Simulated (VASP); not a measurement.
The system is NaH.

```
Na H
1.0
     0.00000    2.44000    2.44000
     2.44000    0.00000    2.44000
     2.44000    2.44000    0.00000
Na H
1 1
Direct
  0.00000 0.00000 0.00000
  0.50000 0.50000 0.50000
```

Base run:

| Quantity | Value |
| --- | --- |
| Program | VASP 6.6.1 |
| Functional | PBEsol |
| Potentials or basis | VASP PAW PBE potentials, release 64 (Na_pv, H) |
| Cutoff | 520 eV |
| k mesh | 6 × 6 × 6 |
| Occupations | fermi-dirac, width 0.05 eV |
| Spin | no spin polarisation |

Its results: band gap on the k mesh 3.57 eV (least direct gap 4.40 eV); pressure -1.2 GPa.

Q: The run is repeated on the same cell with these changes: functional from PBEsol to HSE06; cutoff from 520 eV to 400 eV; occupations from fermi-dirac, width 0.05 eV to gaussian, width 0.01 eV. What comes out?

A: Band gap on the k mesh 4.78 eV (least direct gap 5.67 eV); pressure -1.5 GPa.

Caveats: the PAW data sets were made with another functional, which shifts forces and pressure a little.

A k mesh can miss the band edges.

Wall times with 2 atoms in the input: PBEsol single point, 4.2 s on one MPI rank of AMD EPYC 9R45 (Zen 5); HSE06 single point, 3.6 min on one MPI rank of AMD EPYC 7R13 (Zen 3). The times give a sense of scale, and aren't a controlled comparison. The hosts were shared, so the times are rough.
